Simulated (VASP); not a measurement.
Crystal: Sn.

```
Sn
1.0
     0.00000    3.23334    3.23334
     3.23334    0.00000    3.23334
     3.23334    3.23334    0.00000
Sn
2
Direct
  0.00000 0.00000 0.00000
  0.25000 0.25000 0.25000
```

This isn't the form of Sn at room conditions, which is tetragonal (white tin).

Base run:

```yaml
Program: VASP 6.6.1
Functional: r2SCAN
Potentials_or_basis: VASP PAW PBE potentials, release 64 (Sn_d)
Cutoff: 440 eV
k_mesh: 9 × 9 × 9
Occupations: fermi-dirac, width 0.05 eV
Spin: no spin polarisation
```

Its results: band gap on the k mesh zero (filled and empty bands touch); pressure 2.3 GPa.

Task: The run is repeated on the same cell with these changes: functional from r2SCAN to LDA; potentials or basis from VASP PAW PBE potentials, release 64 (Sn_d) to VASP PAW LDA potentials, release 64 (Sn_d); cutoff from 440 eV to 400 eV. What comes out?

Result: Band gap on the k mesh zero (bands 14 and 15 overlap by 0.15 eV); pressure 0.2 GPa.

Caveats: spin-orbit coupling is left out, which moves the levels of the heavy elements; the PAW data sets were made with another functional, which shifts forces and pressure a little (at least some runs).

Run times: of two timed runs behind this (inputs of 2 atoms), the shorter took 29 s of wall time and the longer 1.8 min, on one MPI rank of Intel Xeon (Emerald Rapids). Launch command: `mpirun -np 1 vasp_std > vasp.out`. The hosts were shared, so the times are rough.
